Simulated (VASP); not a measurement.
# Sr4Ti3BiO12 (a cell with a defect) in VASP: settings compared, part 2 of 2

VASP 6.6.1. The steps go on from the part before.

## Step 3: Single point, HSE06

Input file POSCAR:

```
Sr4Ti3BiO12
1.0
    7.7828210000      0.0000000000      0.0000000000
    0.0000000000      7.7828210000      0.0000000000
    0.0000000000      0.0000000000      7.7828210000
Sr Bi Ti O
8 2 6 24
Direct
    0.9873950000      0.9876850000      0.0005180000
    0.9774330000      0.9776560000      0.4919130000
    0.9874150000      0.5100920000      0.9966120000
    0.9889560000      0.5123710000      0.4965860000
    0.5098180000      0.9869090000      0.9968660000
    0.5121870000      0.9892270000      0.4969040000
    0.5214700000      0.5218710000      0.9905380000
    0.5129430000      0.5134950000      0.5031380000
    0.2533600000      0.2538940000      0.2529320000
    0.2477160000      0.2482310000      0.7517040000
    0.2486710000      0.7463250000      0.2364470000
    0.2489780000      0.7546490000      0.7360630000
    0.7458790000      0.2488500000      0.2364770000
    0.7542080000      0.2493180000      0.7360470000
    0.7469260000      0.7470970000      0.2476230000
    0.7509790000      0.7513270000      0.7480620000
    0.3055590000      0.3078430000      0.0041430000
    0.1912020000      0.1928610000      0.4990440000
    0.2460920000      0.6920390000      0.0065030000
    0.2551390000      0.8066030000      0.5044600000
    0.6910540000      0.2462800000      0.0066000000
    0.8057450000      0.2552380000      0.5043900000
    0.7561000000      0.7563190000      0.9987850000
    0.7445620000      0.7449170000      0.4983080000
    0.9844050000      0.2548530000      0.1976410000
    0.9783560000      0.2504770000      0.8206850000
    0.9979180000      0.7490800000      0.2540840000
    0.9974860000      0.7521120000      0.7437630000
    0.5184010000      0.2503670000      0.3234770000
    0.5171410000      0.2464920000      0.6949140000
    0.5024180000      0.7487340000      0.2428290000
    0.5028350000      0.7515060000      0.7544910000
    0.2536930000      0.9852220000      0.1976170000
    0.2507150000      0.9790290000      0.8206940000
    0.2503420000      0.5191460000      0.3234960000
    0.2452780000      0.5177800000      0.6947900000
    0.7491250000      0.9982870000      0.2540280000
    0.7510260000      0.9978550000      0.7437190000
    0.7475990000      0.5026770000      0.2429230000
    0.7516870000      0.5031480000      0.7544460000
```

Input file INCAR.step1:

```
ALGO = Normal
EDIFF = 1E-5
ENCUT = 520
GGA = PE
GGA_COMPAT = False
ISIF = 2
ISMEAR = -1
ISYM = -1
LASPH = True
LCHARG = False
LREAL = Auto
LWAVE = True
NBANDS = 189
NELM = 120
PREC = Accurate
SIGMA = 0.05
```

Input file INCAR.step2:

```
ALGO = Normal
EDIFF = 1E-6
ENCUT = 520
GGA = PE
GGA_COMPAT = False
HFSCREEN = 0.2079
ISIF = 2
ISMEAR = -1
ISTART = 1
ISYM = -1
LASPH = True
LCHARG = False
LHFCALC = True
LREAL = Auto
LWAVE = False
NBANDS = 189
NELM = 120
PREC = Accurate
PRECFOCK = Fast
SIGMA = 0.05
```

Input file KPOINTS:

```
explicit points
1
Reciprocal
  0.25000000   0.25000000   0.25000000 1
```

Potentials or basis: VASP PAW PBE potentials, release 64 (Sr_sv, Bi_d, Ti_sv, O).

Launch:

```console
> cat potpaw_PBE.64/Sr_sv/POTCAR potpaw_PBE.64/Bi_d/POTCAR potpaw_PBE.64/Ti_sv/POTCAR potpaw_PBE.64/O/POTCAR > POTCAR
> cp INCAR.step1 INCAR
> mpirun -np 1 vasp_std > vasp.out
> cp INCAR.step2 INCAR
> mpirun -np 1 vasp_std > vasp.out
```

OUTCAR:

```text
EDIFF = 1E-6
   ENCUT = 520
   GGA = PE
   HFSCREEN = 0.2079
   ISIF = 2
   ISMEAR = -1
   ISTART = 1
   ISYM = -1
   LASPH = True
   LHFCALC = True
   LREAL = Auto
   NELM = 120
   PREC = Accurate
   PRECFOCK = Fast

 ion  position               nearest neighbor table
   1  0.987  0.988  0.001-  26 2.48  34 2.48  23 2.55  33 2.58  25 2.58  37 2.71  27 2.71  28 2.71
                            38 2.72  19 3.06  21 3.06  16 3.26  15 3.27  11 3.32  13 3.32  12 3.42
   2  0.977  0.978  0.492-  18 2.36  20 2.54  22 2.54  24 2.56  37 2.57  27 2.57  28 2.64  38 2.64
                            33 3.14  25 3.15  15 3.17  16 3.19  26 3.33  34 3.33  12 3.33  14 3.33
   3  0.987  0.510  0.997-  26 2.44  19 2.46  25 2.53  23 2.63  40 2.63  39 2.68  28 2.73  27 2.74
                            17 2.93  21 3.09  36 3.09  16 3.26  35 3.27  15 3.27  11 3.32  13 3.34
   4  0.989  0.512  0.497-  35 2.44  22 2.46  36 2.52  24 2.63  27 2.64  28 2.68  39 2.73  40 2.73
                            18 2.94  25 3.07  20 3.09  26 3.24  15 3.26  16 3.27  14 3.32  12 3.34
   5  0.510  0.987  0.997-  34 2.44  21 2.46  33 2.53  23 2.63  32 2.63  31 2.67  38 2.72  37 2.74
                            17 2.96  19 3.08  30 3.10  16 3.26  29 3.27  15 3.27  13 3.32  11 3.33
[... 247 lines left out ...]
      5     -56.4666      2.00000
      6     -56.4601      2.00000
[... 167 lines left out ...]
    174       9.2943      0.00000
    175       9.3138      0.00000
 [bands above 175 left out]

------------------------ aborting loop because EDIFF is reached ----------------------------------------

  FORCE on cell =-STRESS in cart. coord.  units (eV):
  Direction    XX          YY          ZZ          XY          YZ          ZX
  --------------------------------------------------------------------------------------
  -------------------------------------------------------------------------------------
  Total       42.9769887     42.9773169     38.4787033      1.6818569     -1.2760916     -1.1861892
  in kB      146.0613929    146.0625086    130.7735412      5.7159511     -4.3369189     -4.0313770
  external PRESSURE =     140.9658142 kB  Pullay stress =       0.0000000 kB

 VOLUME and BASIS-vectors are now :
 -----------------------------------------------------------------------------
  energy-cutoff  :      520.00
  volume of cell :      471.42
      direct lattice vectors                 reciprocal lattice vectors
     7.782821000  0.000000000  0.000000000     0.128488115  0.000000000  0.000000000
     0.000000000  7.782821000  0.000000000     0.000000000  0.128488115  0.000000000
     0.000000000  0.000000000  7.782821000     0.000000000  0.000000000  0.128488115

 POSITION                                       TOTAL-FORCE (eV/Angst)
 -----------------------------------------------------------------------------------
      7.68472      7.68698      0.00403         0.007093      0.012505      0.004409
      7.60719      7.60892      3.82847         0.045077      0.054700      0.007292
      7.68487      3.96995      7.75645         0.008507     -0.025571     -0.008769
      7.69687      3.98769      3.86484         0.028871     -0.032336      0.019510
      3.96782      7.68094      7.75843        -0.019762      0.042469     -0.004944
      3.98626      7.69898      3.86731        -0.019144      0.051178      0.015259
[... 32 lines left out ...]
      5.81843      3.91225      1.89063         0.000294      0.095019     -0.000518
      5.85025      3.91591      5.87172        -0.006221      0.087408     -0.030558
 -----------------------------------------------------------------------------------
    total drift:                               -0.012837      0.010075     -0.032501

  FREE ENERGIE OF THE ION-ELECTRON SYSTEM (eV)
  ---------------------------------------------------
  free  energy   TOTEN  =      -361.6945705985 eV

  energy  without entropy=     -361.6945705578  energy(sigma->0) =     -361.69457058
```

OUTCAR.step1:

```text
EDIFF = 1E-5
   ENCUT = 520
   GGA = PE
   ISIF = 2
[... 455 lines left out ...]
      3.96782      7.68094      7.75843         0.016805      0.046687      0.024878
      3.98626      7.69898      3.86731        -0.021646      0.011740      0.005533
[... 32 lines left out ...]
      5.81843      3.91225      1.89063         0.003756     -0.032741      0.015727
      5.85025      3.91591      5.87172         0.005779     -0.034569     -0.005522
 -----------------------------------------------------------------------------------
    total drift:                               -0.013257      0.005715     -0.036037

  FREE ENERGIE OF THE ION-ELECTRON SYSTEM (eV)
  ---------------------------------------------------
  free  energy   TOTEN  =      -294.7238482321 eV

  energy  without entropy=     -294.7237750876  energy(sigma->0) =     -294.72381166
```

OSZICAR.step1:

```text
N       E                     dE             d eps       ncg     rms          rms(c)
DAV:   1     0.473473684328E+04    0.47347E+04   -0.16167E+05   378   0.197E+03
DAV:   2     0.644861657061E+03   -0.40899E+04   -0.39127E+04   378   0.585E+02
DAV:   3    -0.271384295973E+03   -0.91625E+03   -0.87832E+03   442   0.250E+02
DAV:   4    -0.360619436331E+03   -0.89235E+02   -0.88796E+02   556   0.825E+01
DAV:   5    -0.365712230177E+03   -0.50928E+01   -0.50862E+01   628   0.179E+01    0.804E+01
DAV:   6    -0.292740093555E+03    0.72972E+02   -0.41143E+02   556   0.800E+01    0.541E+01
DAV:   7    -0.295779614034E+03   -0.30395E+01   -0.93592E+01   548   0.290E+01    0.361E+01
DAV:   8    -0.295497007248E+03    0.28261E+00   -0.17841E+01   556   0.187E+01    0.923E+00
DAV:   9    -0.294715273085E+03    0.78173E+00   -0.69297E+00   548   0.100E+01    0.304E+00
DAV:  10    -0.294711698510E+03    0.35746E-02   -0.54348E-01   564   0.281E+00    0.167E+00
DAV:  11    -0.294727163857E+03   -0.15465E-01   -0.24339E-01   572   0.171E+00    0.978E-01
DAV:  12    -0.294724524124E+03    0.26397E-02   -0.47879E-02   524   0.100E+00    0.409E-01
DAV:  13    -0.294723599303E+03    0.92482E-03   -0.13630E-02   532   0.393E-01    0.192E-01
DAV:  14    -0.294723906412E+03   -0.30711E-03   -0.45792E-03   548   0.207E-01    0.122E-01
DAV:  15    -0.294723837498E+03    0.68914E-04   -0.65700E-04   516   0.117E-01    0.489E-02
DAV:  16    -0.294723842288E+03   -0.47903E-05   -0.36849E-04   548   0.642E-02    0.224E-02
DAV:  17    -0.294723848232E+03   -0.59441E-05   -0.49982E-05   372   0.258E-02
   1 F= -.29472385E+03 E0= -.29472381E+03  d E =-.731445E-04
```

Run time: 17 min. Hardware: 1 thread of Intel Xeon 6975P-C (Granite Rapids), shared host; peak memory 0.68 GiB.

What came out:

* Free energy: -361.6946 eV
* Pressure: 14.1 GPa
* Largest force: 0.434 eV/Å
* Band gap on the k mesh: 1.84 eV

Forces in eV/Å, atoms in the order of the input:
```
Sr   0.007  0.013  0.004
Sr   0.045  0.055  0.007
Sr   0.009 -0.026 -0.009
Sr   0.029 -0.032  0.020
Sr  -0.020  0.042 -0.005
Sr  -0.019  0.051  0.015
Sr  -0.034 -0.056 -0.005
Sr  -0.021 -0.037  0.012
Bi  -0.015 -0.018  0.072
Bi   0.015  0.005 -0.026
Ti   0.022  0.025  0.018
Ti  -0.012 -0.020 -0.024
Ti   0.005  0.024  0.003
Ti  -0.037 -0.005 -0.014
Ti   0.014  0.008 -0.020
Ti   0.037  0.018  0.010
O   -0.245 -0.258  0.212
O    0.283  0.273 -0.184
O    0.004  0.078  0.127
O   -0.033 -0.070  0.083
O    0.075  0.000  0.123
O   -0.060 -0.029  0.090
O   -0.027 -0.024  0.007
O    0.009  0.009 -0.006
O    0.100  0.004  0.107
O   -0.019 -0.006 -0.181
O   -0.051 -0.012 -0.034
O   -0.087  0.009 -0.006
O   -0.166 -0.003 -0.248
O    0.046  0.010  0.133
O    0.066 -0.008  0.000
O    0.075 -0.004 -0.033
O    0.011  0.075  0.108
O   -0.009 -0.022 -0.184
O   -0.001 -0.147 -0.253
O    0.016  0.059  0.140
O   -0.013 -0.066 -0.030
O    0.008 -0.099 -0.002
O    0.000  0.095 -0.001
O   -0.006  0.087 -0.031
```

Caveat: the PAW data sets were made with another functional, which shifts forces and pressure a little; spin-orbit coupling is left out, which moves the levels of the heavy elements.
